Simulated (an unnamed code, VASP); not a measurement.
# BN in VASP and in the unnamed code

File INCAR:

```
PREC = Accurate
ENCUT = 520
EDIFF = 1E-6
ISMEAR = 0
SIGMA = 0.02
LREAL = F
LASPH = T
NELM = 120
ALGO = Normal
ISIF = 2
LWAVE = F
LCHARG = F
LDIPOL = T
IDIPOL = 3
DIPOL = 0.5 0.5 0.500
GGA = CA
NBANDS = 11
GGA_COMPAT = F
NELMDL = -8
```

File KPOINTS:

```
Automatic mesh
0
Gamma
  12 12 1
```

POSCAR

```
BN
1.0
    2.3970000000      0.0000000000      0.0000000000
   -1.1985000000      2.0758628929      0.0000000000
    0.0000000000      0.0000000000     28.0000000000
B N
1 1
Direct
    0.3333333333      0.6666666667      0.5127500000
    0.6666666667      0.3333333333      0.4872500000
```

Input for the unnamed code:

```yaml
crystal:
  lattice:
    - [2.397, 0.0, 0.0]
    - [-1.1985, 2.0758628929, 0.0]
    - [0.0, 0.0, 28.0]
  atoms:
    - { symbol: B, position: [0.3333333333, 0.6666666667, 0.51275] }
    - { symbol: "N", position: [0.6666666667, 0.3333333333, 0.48725] }
  periodic: [true, true, false]
basis:
  ecutwfc: 420
kpoints:
  mp_grid: { grid: [12, 12, 1] }
hamiltonian:
  xc: lda
scf:
  occupations: { method: gaussian, width: 0.02 }
output:
  forces: true
  stress: true
  eigenvalues: true
```

Alike in both runs: task single point; functional LDA; k mesh 12 × 12 × 1; occupations gaussian, width 0.02 eV; no spin polarisation.

|  | VASP | unnamed code |
| --- | --- | --- |
| version | VASP 6.6.1 | unnamed code |
| potentials or method | VASP PAW LDA potentials, release 64 (B, N), cutoff 520 eV | scalar-relativistic, plane waves, PAW |
| valence electrons in the cell | 8 | 8 |

|  | VASP | unnamed code | unnamed code less VASP |
| --- | --- | --- | --- |
| gap on the k mesh at the Fermi level (eV) | none | none | - |
| rms of the force components (eV/Å) | 5.345 | 5.374 | +0.0284 |

LDA's correlation is that of Perdew and Zunger in VASP and of Perdew and Wang (1992) in the unnamed code. Atom by atom the forces differ by 0.028 eV/Å (rms over components). A gap of «none» marks a metal or a gap that the smearing closes.

Cost of the runs:

- unnamed code: 1.8 s of wall time on 1 thread of an Intel Xeon 6975P-C (Granite Rapids), started by `dft run input.yaml --threads 1 --pin off --max-ram 3072MiB --backend cpu --events-out ev --progress --plain --runs-dir out`.

Each time is that of a single run on a host shared with other jobs, which can slow it. A run may also have computed things that aren't shown. The unnamed code was a development build. These times show the scale of the cost.
